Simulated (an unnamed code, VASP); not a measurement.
Two plane-wave programs on NaTlTe2

Contents of INCAR:

```
SYSTEM = NaTlTe2
PREC     = Accurate       ! precision mode
ENCUT    = 520            ! plane-wave cutoff, eV
EDIFF    = 1E-6           ! SCF threshold, eV
ISMEAR   = -1             ! smearing method
SIGMA    = 0.02           ! smearing width, eV
LREAL    = .FALSE.        ! projectors in reciprocal space
LASPH    = .TRUE.         ! aspherical terms in the spheres
NELM     = 60             ! most SCF steps
ALGO     = Normal         ! electronic algorithm
ISIF     = 2              ! what is computed and relaxed
LWAVE    = .FALSE.        ! write WAVECAR
LCHARG   = .FALSE.        ! write CHGCAR
GGA      = PE             ! functional
NBANDS   = 24             ! bands
```

File KPOINTS:

```
Automatic mesh
0
G
  4 4 4
  0 0 0
```

File POSCAR:

```
NaTlTe2
1.0
    4.6067216355      0.0000000000      0.0000000000
    0.0000000000      4.6067216355      0.0000000000
    0.0000000000      0.0000000000      7.3157144444
Na Te Tl
1 2 1
Direct
    0.0000000000      0.0000000000      0.0000000000
    0.0000000000      0.5000000000      0.2678112329
    0.5000000000      0.0000000000      0.7321887671
    0.5000000000      0.5000000000      0.5000000000
```

Input for the unnamed code:

```yaml
crystal:
  lattice:
    - [4.6067216355, 0.0, 0.0]
    - [0.0, 4.6067216355, 0.0]
    - [0.0, 0.0, 7.3157144444]
  atoms:
    - { symbol: Na, position: [0.0, 0.0, 0.0] }
    - { symbol: Te, position: [0.0, 0.5, 0.2678112329] }
    - { symbol: Tl, position: [0.5, 0.5, 0.5] }
    - { symbol: Te, position: [0.5, 0.0, 0.7321887671] }
kpoints:
  mp_grid: { grid: [4, 4, 4] }
hamiltonian:
  xc: pbe
scf:
  occupations: { method: fermi_dirac, width: 0.02 }
  n_extra_bands: 5
output:
  forces: true
  stress: true
  eigenvalues: true
```

Alike in both runs: task single point; functional PBE; k mesh 4 × 4 × 4; occupations fermi-dirac, width 0.02 eV; no spin polarisation.

```csv
,VASP,unnamed code
version,VASP 6.6.1,unnamed code
potentials or method,"VASP PAW PBE potentials, release 64 (Na_pv, Te, Tl_d)","plane waves, PAW"
plane-wave cutoff (eV),520,420
valence electrons in the cell,32,54
```

The unnamed code gave:

```
pressure (GPa)                     : 1.7
rms of the force components (eV/Å) : 0.083
```

Question: Estimate VASP's values.

Answer: Pressure (GPa): 1.7; rms of the force components (eV/Å): 0.082.

With one functional, cell and mesh, what is left measures potentials, basis and numerics. VASP's potentials hold 32 valence electrons a cell and the unnamed code's 54, so a difference there can come from the potentials and not from the codes.

Spin-orbit coupling is off throughout.

Cost of the runs:

- unnamed code: 3.5 s of wall time on 2 threads of an Arm Neoverse V2, started by `dft run input.yaml --threads 2 --pin off --max-ram 2764MiB --backend cpu --events-out ev --progress --plain --runs-dir out`.

Each time is that of a single run on a shared host, so it is rough. A run may also have computed things that aren't shown. The unnamed code was a development build.
